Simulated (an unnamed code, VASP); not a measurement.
## One calculation of Ti, two programs

POSCAR

```
Ti
1.0
    3.1777888630      0.0000000000      0.0000000000
   -1.5888944315      2.7520458832      0.0000000000
    0.0000000000      0.0000000000      4.0382723830
Ti
2
Direct
    0.3333333333      0.6666666667      0.2500000000
    0.6666666667      0.3333333333      0.7500000000
```

Contents of INCAR.step1:

```
SYSTEM = Ti
ALGO = Normal
EDIFF = 1E-4
ENCUT = 520
GGA = PE
ISMEAR = -1
LASPH = .TRUE.
LCHARG = .FALSE.
LREAL = .FALSE.
LWAVE = .TRUE.
NBANDS = 19
NELM = 100
PREC = Accurate
SIGMA = 0.02
```

INCAR.step2

```
SYSTEM = Ti
ALGO = Normal
EDIFF = 1E-6
ENCUT = 520
ISIF = 2
ISMEAR = -1
ISTART = 1
LASPH = .TRUE.
LCHARG = .FALSE.
LMIXTAU = .TRUE.
LREAL = .FALSE.
LWAVE = .FALSE.
METAGGA = R2SCAN
NBANDS = 19
NELM = 100
PREC = Accurate
SIGMA = 0.02
```

File KPOINTS:

```
k-points
0
G
  24 24 12
  0 0 0
```

Input for the unnamed code:

```yaml
crystal:
  lattice:
    - [3.177788863, 0.0, 0.0]
    - [-1.5888944315, 2.7520458832, 0.0]
    - [0.0, 0.0, 4.038272383]
  atoms:
    - { symbol: Ti, position: [0.3333333333, 0.6666666667, 0.25] }
    - { symbol: Ti, position: [0.6666666667, 0.3333333333, 0.75] }
basis:
  ecutwfc: 500
kpoints:
  mp_grid: { grid: [24, 24, 12] }
hamiltonian:
  xc: r2scan
scf:
  occupations: { method: fermi_dirac, width: 0.02 }
output:
  forces: true
  stress: true
  eigenvalues: true
```

Alike in both runs: task single point; functional r2SCAN; k mesh 24 × 24 × 12; occupations fermi-dirac, width 0.02 eV; no spin polarisation.

|  | VASP | unnamed code |
| --- | --- | --- |
| version | VASP 6.6.1 | unnamed code |
| potentials or method | VASP PAW PBE potentials, release 64 (Ti_sv) | scalar-relativistic, plane waves, PAW |
| plane-wave cutoff (eV) | 520 | 500 |
| valence electrons in the cell | 24 | 24 |

VASP gave:

* gap on the k mesh at the Fermi level (eV): none
* pressure (GPa): -1.1
* traceless stress, the component that is largest in VASP (GPa): 11.61

Problem. Estimate the unnamed code's values.

Solution. gap on the k mesh at the Fermi level (eV): none; pressure (GPa): -1.5; traceless stress, the component that is largest in VASP (GPa): 11.56.

VASP's potentials were made for PBE, not for r2SCAN. A gap of «none» marks a metal or a gap that the smearing closes.

Time and hardware:

- unnamed code: 53 s of wall time on 1 thread of an Intel Xeon at 2.5 GHz (Skylake/Cascade Lake), started by `dft run input.yaml --threads 1 --pin off --max-ram 2560MiB --backend cpu --events-out ev --progress --plain --runs-dir out`.

Each time is that of a single run on a shared host, so it is rough. A run may also have computed things that aren't shown. The unnamed code was a development build. These times show the scale of the cost.
